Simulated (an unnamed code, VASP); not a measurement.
# Cu6H in VASP and in the unnamed code

File INCAR:

```
SYSTEM = Cu6H
  ALGO = Normal
  DIPOL = 0.5 0.5 0.293
  EDIFF = 1E-6
  ENCUT = 520
  GGA = PE
  IDIPOL = 3
  ISIF = 2
  ISMEAR = 0
  LASPH = .TRUE.
  LCHARG = .FALSE.
  LDIPOL = .TRUE.
  LREAL = .FALSE.
  LWAVE = .FALSE.
  NBANDS = 80
  NELM = 100
  PREC = Accurate
  SIGMA = 0.1
```

File KPOINTS:

```
k-points
0
G
  5 5 1
  0 0 0
```

File POSCAR:

```
Cu6H
1.0
    5.1332392722      0.0000000000      0.0000000000
    0.0000000000      5.1332392722      0.0000000000
    0.0000000000      0.0000000000     21.5289058579
Cu H
12 2
Direct
    0.2500000000      0.2500000000      0.1857967157
    0.2500000000      0.7500000000      0.1857967157
    0.7500000000      0.2500000000      0.1857967157
    0.7500000000      0.7500000000      0.1857967157
    0.0000000000      0.0000000000      0.2677566944
    0.0000000000      0.5000000000      0.2677566944
    0.5000000000      0.0000000000      0.2677566944
    0.5000000000      0.5000000000      0.2677566944
    0.2500000000      0.2500000000      0.3497114952
    0.2500000000      0.7500000000      0.3497114952
    0.7500000000      0.2500000000      0.3497114952
    0.7500000000      0.7500000000      0.3497114952
    0.1866871516      1.0000000000      0.4449323120
    0.3133128484      1.0000000000      0.4449323120
```

Input for the unnamed code:

```yaml
crystal:
  lattice:
    - [5.1332392722, 0.0, 0.0]
    - [0.0, 5.1332392722, 0.0]
    - [0.0, 0.0, 21.5289058579]
  atoms:
    - { symbol: Cu, position: [0.25, 0.25, 0.1857967157] }
    - { symbol: Cu, position: [0.25, 0.75, 0.1857967157] }
    - { symbol: Cu, position: [0.75, 0.25, 0.1857967157] }
    - { symbol: Cu, position: [0.75, 0.75, 0.1857967157] }
    - { symbol: Cu, position: [0.0, 0.0, 0.2677566944] }
    - { symbol: Cu, position: [0.0, 0.5, 0.2677566944] }
    - { symbol: Cu, position: [0.5, 0.0, 0.2677566944] }
    - { symbol: Cu, position: [0.5, 0.5, 0.2677566944] }
    - { symbol: Cu, position: [0.25, 0.25, 0.3497114952] }
    - { symbol: Cu, position: [0.25, 0.75, 0.3497114952] }
    - { symbol: Cu, position: [0.75, 0.25, 0.3497114952] }
    - { symbol: Cu, position: [0.75, 0.75, 0.3497114952] }
    - { symbol: H, position: [0.1866871516, 1.0, 0.444932312] }
    - { symbol: H, position: [0.3133128484, 1.0, 0.444932312] }
basis:
  ecutwfc: 420
kpoints:
  mp_grid: { grid: [5, 5, 1] }
hamiltonian:
  xc: pbe
scf:
  occupations: { method: gaussian, width: 0.1 }
output:
  forces: true
  eigenvalues: true
efield:
  axis: 3
  dipole_correction: true
  ramp_width: 0.04
```

Alike in both runs: task single point; functional PBE; k mesh 5 × 5 × 1; occupations gaussian, width 0.1 eV; no spin polarisation.

```csv
,VASP,unnamed code
version,VASP 6.6.1,unnamed code
potentials or method,"VASP PAW PBE potentials, release 64 (Cu, H)","scalar-relativistic, plane waves, PAW"
plane-wave cutoff (eV),520,420
valence electrons in the cell,134,230
```

The unnamed code gave:

```
gap on the k mesh at the Fermi level (eV) : none
rms of the force components (eV/Å)        : 1.133
```

Estimate VASP's values.

gap on the k mesh at the Fermi level (eV): none; rms of the force components (eV/Å): 1.140.

Atom by atom the forces differ by 0.013 eV/Å (rms over components). A gap of «none» marks a metal or a gap that the smearing closes. VASP's potentials hold 134 valence electrons a cell and the unnamed code's 230, so a difference there can come from the potentials and not from the codes.

Time and hardware:

|  | VASP | unnamed code |
| --- | --- | --- |
| wall time | not given | 18 s |
| run on | 1 core | 4 threads |
| processor | Intel Xeon Platinum 8488C (Sapphire Rapids) | Arm Neoverse V2 |
| launch command | `mpirun -np 1 vasp_std > vasp.out` | `dft run input.yaml --threads 4 --pin off --max-ram 12288MiB --backend cpu --events-out ev --progress --plain --runs-dir out` |

Each run was timed once on a shared host, so it is rough. A run may also have computed things that aren't shown. The unnamed code was a development build.
